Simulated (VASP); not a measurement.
# Y (P3_121) in VASP: single point with PBEsol

Aim: the single point of Y with PBEsol.

Everything below comes from runs of VASP 6.6.1. Logs are shortened: lines on timing, memory, paths and dates and some standing lists are left out, and cuts for length are marked.

## (1) The cell of the first run

Symmetry: P3_121, No. 152, trigonal system. The conventional cell has a = 4.711 Å, b = 4.711 Å, c = 5.345 Å, α = 90.00°, β = 90.00°, γ = 120.00°. Y (site symmetry 2) has 2 Y at 2.56 Å within 3.4 Å.

## (2) Single point, PBEsol

File INCAR:

```
  PREC = Accurate
  ENCUT = 500
  EDIFF = 1E-6
  ISMEAR = 0
  SIGMA = 0.1
  LREAL = F
  LASPH = T
  NELM = 120
  ALGO = Normal
  ISIF = 2
  LWAVE = F
  LCHARG = F
  GGA = PS
  NBANDS = 24
  GGA_COMPAT = F
```

File KPOINTS:

```
Automatic mesh
0
Gamma
  6 6 4
```

File POSCAR:

```
Y
1.0
    4.7109923454      0.0000000000      0.0000000000
   -2.3554961728      4.0798390482      0.0000000000
    0.0000000000      0.0000000000      5.3447785157
Y
3
Direct
    0.2254000000      0.0000000000      0.3333333333
    0.0000000000      0.2254000000      0.6666666667
    0.7746000000      0.7746000000      0.0000000000
```

Potentials or basis: VASP PAW PBE potentials, release 64 (Y_sv).

Command:

```console
$ cat potpaw_PBE.64/Y_sv/POTCAR > POTCAR
$ mpirun -np 1 vasp_std > vasp.out
```

OUTCAR:

```text
PREC = Accurate
   ENCUT = 500
   EDIFF = 1E-6
   ISMEAR = 0
   LREAL = F
   LASPH = T
   NELM = 120
   ISIF = 2
   GGA = PS

 ion  position               nearest neighbor table
   1  0.225  0.000  0.333-   3 2.56   2 2.56   3 3.71   3 3.71   2 3.71   2 3.71   2 4.01   3 4.01

   2  0.000  0.225  0.667-   3 2.56   1 2.56   3 3.71   3 3.71   1 3.71   1 3.71   1 4.01   3 4.01

   3  0.775  0.775  0.000-   1 2.56   2 2.56   2 3.71   1 3.71   1 3.71   2 3.71   1 4.01   2 4.01

  LATTYP: Found a hexagonal cell.
 ALAT       =     4.7109923454
 C/A-ratio  =     1.1345334749

  Lattice vectors:

 A1 = (   4.7109923454,   0.0000000000,   0.0000000000)
 A2 = (  -2.3554961728,   4.0798390482,   0.0000000000)
 A3 = (   0.0000000000,   0.0000000000,   5.3447785157)

Analysis of symmetry for initial positions (statically):
=====================================================================
 Subroutine PRICEL returns:
 Original cell was already a primitive cell.

 Routine SETGRP: Setting up the symmetry group for a
 hexagonal supercell.

 Subroutine GETGRP returns: Found  6 space group operations
 (whereof  2 operations were pure point group operations)
 out of a pool of 24 trial point group operations.

The static configuration has the point symmetry C_2 .
 The point group associated with its full space group is D_3 .

Analysis of symmetry for dynamics (positions and initial velocities):
=====================================================================
 Subroutine PRICEL returns:
 Original cell was already a primitive cell.

 Routine SETGRP: Setting up the symmetry group for a
 hexagonal supercell.

 Subroutine GETGRP returns: Found  6 space group operations
 (whereof  2 operations were pure point group operations)
 out of a pool of 24 trial point group operations.

The dynamic configuration has the point symmetry C_2 .
 The point group associated with its full space group is D_3 .

 Subroutine INISYM returns: Found  6 space group operations
 (whereof  2 operations are pure point group operations),
 and found     1 'primitive' translations

----------------------------------------------------------------------------------------

                                     Primitive cell

[... 84 lines left out ...]
   ICHARG =      2    charge: 1-file 2-atom 10-const
   ISPIN  =      1    spin polarized calculation?
   LNONCOLLINEAR =      F non collinear calculations
   LSORBIT =      F    spin-orbit coupling
   LASPH  =      T    aspherical Exc in radial PAW
   ENCUT  =  500.0 eV  36.75 Ry    6.06 a.u.   8.59  8.59  9.74*2*pi/ulx,y,z
   NELM   =    120;   NELMIN=  2; NELMDL= -5     # of ELM steps
   EDIFF  = 0.1E-05   stopping-criterion for ELM
   LREAL  =      F    real-space projection
   EDIFFG = 0.1E-04   stopping-criterion for IOM
   NSW    =      0    number of steps for IOM
   IBRION =     -1    ionic relax: 0-MD 1-quasi-New 2-CG
   NFREE  =      0    steps in history (QN), initial steepest desc. (CG)
   ISIF   =      2    stress and relaxation
   ISYM   =      2    0-nonsym 1-usesym 2-fastsym
   POTIM  = 0.5000    time-step for ionic-motion
   TEBEG  =    0.0;   TEEND  =   0.0 temperature during run
   PSTRESS=    0.0 pullay stress
   NELECT =      33.0000    total number of electrons
   NUPDOWN=      -1.0000    fix difference up-down
   EMIN   =  10.00;   EMAX   =-10.00  energy-range for DOS
   EFERMI =   0.00;   METHOD = LEGACY
   ISMEAR =     0;   SIGMA  =   0.10  broadening in eV -4-tet -1-fermi 0-gaus
   EFERMI_NEDOS =   21; number of points for ismear=-14 and -15
   IALGO  =     38    algorithm
   IMIX   =      4    mixing-type and parameters
     AMIX     =   0.40;   BMIX     =  1.00
     AMIX_MAG =   1.60;   BMIX_MAG =  1.00
  volume/ion in A,a.u.               =      34.24       231.08
  Fermi-wavevector in a.u.,A,eV,Ry     =   1.121203  2.118767 17.103846  1.257097
  Thomas-Fermi vector in A             =   2.257855
   LORBIT       =      0    0 simple, 1 ext, 2 COOP (PROOUT), +10 PAW based schemes
   GGA     = PS    functional components
   LHFCALC =     F    Hartree Fock is set to
   AEXX    =    0.0000 exact exchange contribution
   IVDW    =     0    specifies the selected vdW correction
   LEPSILON=     F    determine dielectric tensor
   LRPA    =     F    only Hartree local field effects (RPA)
 non-spin polarized calculation
 Gauss-broadening in eV      SIGMA  =   0.10
  energy-cutoff  :      500.00
  volume of cell :      102.73
 maximum number of plane-waves:      2636
 NGX is ok and might be reduce to    36

 number of electron      33.0000000 magnetization

 Free energy of the ion-electron system (eV)
  ---------------------------------------------------
  ext. energy  EPLUGINS =         0.00000000
  ---------------------------------------------------
  free energy    TOTEN  =       -15.78721764 eV

  energy without entropy =      -15.75170468  energy(sigma->0) =      -15.76946116

 E-fermi :   2.4194     XC(G=0):  -9.1919

 val. band max:        2.4171786098   @ k =   0.3333   0.3333   0.0000
 cond. band min:       2.4383755119   @ k =   0.3333   0.1667   0.0000
 fundamental gap:      0.0211969021
 Fermi energy:         2.4193897376

 k-point     1 :       0.0000    0.0000    0.0000
  band No.  band energies     occupation
      1     -40.7074      2.00000
      2     -40.0998      2.00000
      3     -40.0998      2.00000
      4     -21.6377      2.00000
      5     -21.6377      2.00000
      6     -21.1837      2.00000
[... 637 lines left out ...]
     23       4.8227      0.00000
     24       4.8227      0.00000

------------------------ aborting loop because EDIFF is reached ----------------------------------------

  FORCE on cell =-STRESS in cart. coord.  units (eV):
  Direction    XX          YY          ZZ          XY          YZ          ZX
  --------------------------------------------------------------------------------------
  -------------------------------------------------------------------------------------
  Total       -1.9229095     -1.9229095      2.5697821      0.0000000      0.0000000      0.0000000
  in kB      -29.9905401    -29.9905401     40.0794488      0.0000000      0.0000000      0.0000000
  external PRESSURE =      -6.6338771 kB  Pullay stress =       0.0000000 kB

 VOLUME and BASIS-vectors are now :
 -----------------------------------------------------------------------------
  energy-cutoff  :      500.00
  volume of cell :      102.73
      direct lattice vectors                 reciprocal lattice vectors
     4.710992345  0.000000000  0.000000000     0.212269502  0.122553854  0.000000000
    -2.355496173  4.079839048  0.000000000     0.000000000  0.245107708  0.000000000
     0.000000000  0.000000000  5.344778516     0.000000000  0.000000000  0.187098492

 POSITION                                       TOTAL-FORCE (eV/Angst)
 -----------------------------------------------------------------------------------
      1.06186      0.00000      1.78159         2.857855     -0.000000     -0.000000
     -0.53093      0.91960      3.56319        -1.428928      2.474975      0.000000
      1.82457      3.16024      0.00000        -1.428928     -2.474975     -0.000000
 -----------------------------------------------------------------------------------
    total drift:                                0.000000      0.000000     -0.000000

  FREE ENERGIE OF THE ION-ELECTRON SYSTEM (eV)
  ---------------------------------------------------
  free  energy   TOTEN  =       -15.7872176358 eV

  energy  without entropy=      -15.7517046769  energy(sigma->0) =      -15.76946116
```

OSZICAR:

```text
N       E                     dE             d eps       ncg     rms          rms(c)
DAV:   1     0.160100324066E+03    0.16010E+03   -0.15473E+04  1152   0.123E+03
DAV:   2    -0.163591971822E+01   -0.16174E+03   -0.15554E+03  1344   0.307E+02
DAV:   3    -0.159639421632E+02   -0.14328E+02   -0.13778E+02  2232   0.516E+01
DAV:   4    -0.164050971703E+02   -0.44116E+00   -0.43471E+00  1512   0.106E+01
DAV:   5    -0.164203642620E+02   -0.15267E-01   -0.15256E-01  1864   0.160E+00    0.355E+01
DAV:   6    -0.158925081619E+02    0.52786E+00   -0.63135E-01  1312   0.523E+00    0.200E+01
DAV:   7    -0.157902413946E+02    0.10227E+00   -0.84470E-01  1720   0.520E+00    0.221E+00
DAV:   8    -0.157872306686E+02    0.30107E-02   -0.11500E-01  1536   0.219E+00    0.463E-01
DAV:   9    -0.157872402730E+02   -0.96044E-05   -0.59815E-03  1560   0.486E-01    0.226E-01
DAV:  10    -0.157872170163E+02    0.23257E-04   -0.10631E-03  1648   0.241E-01    0.514E-02
DAV:  11    -0.157872191735E+02   -0.21571E-05   -0.62195E-05  1864   0.496E-02    0.216E-02
DAV:  12    -0.157872172211E+02    0.19524E-05   -0.54452E-06  1480   0.156E-02    0.582E-03
DAV:  13    -0.157872176358E+02   -0.41468E-06   -0.61869E-07  1016   0.674E-03
   1 F= -.15787218E+02 E0= -.15769461E+02  d E =-.355130E-01
```

stdout:

```text
POSCAR found type information on POSCAR Y
 POSCAR found :  1 types and       3 ions
 scaLAPACK will be used
 -----------------------------------------------------------------------------
|                                                                             |
|                                                                             |
|     You enforced a specific xc type in the INCAR file but a different       |
|     I HOPE YOU KNOW WHAT YOU ARE DOING!                                     |
|                                                                             |
 -----------------------------------------------------------------------------

 LDA part: xc-table for (Slater+PW92), standard interpolation
 POSCAR, INCAR and KPOINTS ok, starting setup
 FFT: planning ... GRIDC
 FFT: planning ... GRID_SOFT
 FFT: planning ... GRID
 WAVECAR not read
 entering main loop
```

Wall time 71 s (1 thread of Intel Xeon 8481C, shared host); peak memory 0.24 GiB.

Results:

* Free energy: -15.7872 eV
* Pressure: -0.7 GPa
* Largest force: 2.858 eV/Å
* Band gap on the k mesh: zero (an odd number of electrons rules out a gap without spin polarisation)

Forces on the atoms (eV/Å):
```
Y    2.858  0.000  0.000
Y   -1.429  2.475  0.000
Y   -1.429 -2.475  0.000
```

Caveat: the stress differs along the axes, from -3 to 4 GPa; the PAW data sets were made with another functional, which shifts forces and pressure a little.

The gap in the log of VASP goes by the Fermi energy; the results here count the filled bands.